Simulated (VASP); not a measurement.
TiB: electric field gradients with LDA

The system is TiB.

```
CELL_PARAMETERS angstrom
0.00000 2.05898 2.10100
2.05898 0.00000 2.10100
2.05898 2.05898 0.00000
ATOMIC_POSITIONS crystal
Ti 0.75000 0.75000 0.75000
B 0.00000 0.00000 0.00000
```

This cell differs from its parent crystal: equal xx and yy strain of -2 %.

```yaml
Program: VASP 6.6.1
Task: electric field gradients
Functional: LDA
Potentials_or_basis: VASP PAW LDA potentials, release 64 (Ti_sv, B)
Cutoff: 420 eV
k_mesh: 13 × 13 × 13
Occupations: fermi-dirac, width 0.05 eV
Spin: no spin polarisation
Dipole_correction: no
Further_INCAR_settings: ALGO = Normal; EDIFF = 1e-08; NBANDS = 14
```

The pressure is 122.2 GPa. The band gap on the k mesh is zero (an odd number of electrons rules out a gap without spin polarisation) and the largest electric field gradient by atom is Ti -4.1; B -0.1 V/Å².

Stress tensor (GPa, compression positive):
```
120.62   0.00   0.00
  0.00 120.62   0.00
  0.00   0.00 125.49
```

Levels at points of the mesh, in eV from the Fermi level:
```csv
k point,band 5,band 6,band 7,band 8,band 9,band 10,band 11,band 12
"(0.00, 0.00, 0.00)",-8.87,-2.07,-2.00,-2.00,3.21,3.46,12.81,12.90
```

Electric field gradients, principal values (V/Å²):
| atom | least | middle | greatest (by size) |
| --- | --- | --- | --- |
| 1 Ti | 2.033 | 2.034 | -4.067 |
| 2 B | 0.038 | 0.039 | -0.077 |

Wall time 23 s on 1 thread of Intel Xeon 8481C (shared host), peak memory 0.15 GiB.

Caveat: the cell differs from its parent crystal (equal xx and yy strain of -2 %); the cell stands under pressure; without QUAD_EFG the Cq values of the log hold for a quadrupole moment of 1 mb, not for the nuclei; an odd number of electrons without spin polarisation forces a metal; a magnetic or distorted state may lie lower.
